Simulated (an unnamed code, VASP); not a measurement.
Ta2N: VASP beside the unnamed code

```
Ta N
1.0
     3.07086    0.00000    0.00000
    -1.53543    2.65944    0.00000
     0.00000    0.00000   22.21404
Ta N
4 2
Direct
  0.33333 0.66667 0.30868
  0.66667 0.33333 0.20257
  0.00000 0.16667 0.58810
  0.33333 0.83333 0.48199
  0.00000 0.00000 0.25563
  0.66667 0.50000 0.53505
```

Alike in both runs: task single point; functional PBE; dispersion D3(BJ); k mesh 12 × 12 × 1; occupations gaussian, width 0.1 eV; no spin polarisation.

|  | VASP | unnamed code |
| --- | --- | --- |
| version | VASP 6.6.1 | unnamed code |
| potentials or method | VASP PAW PBE potentials, release 64 (Ta_pv, N) | scalar-relativistic, plane waves, PAW |
| plane-wave cutoff (eV) | 520 | 420 |
| valence electrons in the cell | 54 | 62 |

|  | VASP | unnamed code | unnamed code less VASP |
| --- | --- | --- | --- |
| gap on the k mesh at the Fermi level (eV) | none | none | - |
| rms of the force components (eV/Å) | 0.367 | 0.350 | -0.0170 |
| work function, face that differs most (eV) | 4.81 | 4.81 | +0.002 |

A gap of «none» marks a metal or a gap that the smearing closes. VASP's potentials hold 54 valence electrons a cell and the unnamed code's 62, so a difference there can come from the potentials and not from the codes. The unnamed code's warnings: xc potential rough in thin density.

Neither program's run includes spin-orbit coupling.

Cost of the runs:

|  | VASP | unnamed code |
| --- | --- | --- |
| wall time | not given | 62 s |
| run on | 1 core | 1 thread |
| processor | virtual AMD Turin | Arm Neoverse V2 |
| launch command | `mpirun -np 1 vasp_std > vasp.out` | `dft run input.yaml --threads 1 --pin off --max-ram 3072MiB --backend cpu --events-out ev --progress --plain --runs-dir out` |

Each run was timed once on a shared host, so it is rough. A run may also have computed things that aren't shown. The unnamed code was a development build.
